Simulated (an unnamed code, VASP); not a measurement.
# CrCN in VASP and in the unnamed code

```
Cr C N
1.0
     3.17449    0.00000    0.00000
    -1.58725    2.74919    0.00000
     0.00000    0.00000    2.87901
Cr C N
1 1 1
Direct
  0.33333 0.66667 0.50000
  0.00000 0.00000 0.00000
  0.66667 0.33333 0.50000
```

Change from the starting cell: species swapped into the CeCuGe type (P-6m2, No. 187).

Alike in both runs: functional PBE; k mesh 18 × 18 × 16; occupations gaussian, width 0.1 eV; no spin polarisation.

The unnamed code relaxed the structure, and its values are those at the end. VASP's run is a single point on that final structure, the one shown.

|  | VASP | unnamed code |
| --- | --- | --- |
| version | VASP 6.6.1 | unnamed code |
| potentials or method | VASP PAW PBE potentials, release 64 (Cr_sv, C, N) | scalar-relativistic, plane waves, PAW |
| plane-wave cutoff (eV) | 700 | 420 |
| valence electrons in the cell | 23 | 23 |

|  | VASP | unnamed code | unnamed code less VASP |
| --- | --- | --- | --- |
| gap on the k mesh at the Fermi level (eV) | none | none | - |
| pressure (GPa) | -0.6 | 0.0 | +0.61 |

A gap of «none» marks a metal or a gap that the smearing closes.

Run times:

- unnamed code: 122 s of wall time on 1 thread of an Intel Xeon at 2.5 GHz (Skylake/Cascade Lake), started by `dft run input.yaml --threads 1 --pin off --max-ram 2560MiB --backend cpu --events-out ev --progress --plain --runs-dir out`.

Each run was timed once on a host shared with other jobs, which can slow it. The unnamed code's time covers its whole relaxation, of 4 steps. The unnamed code was a development build.
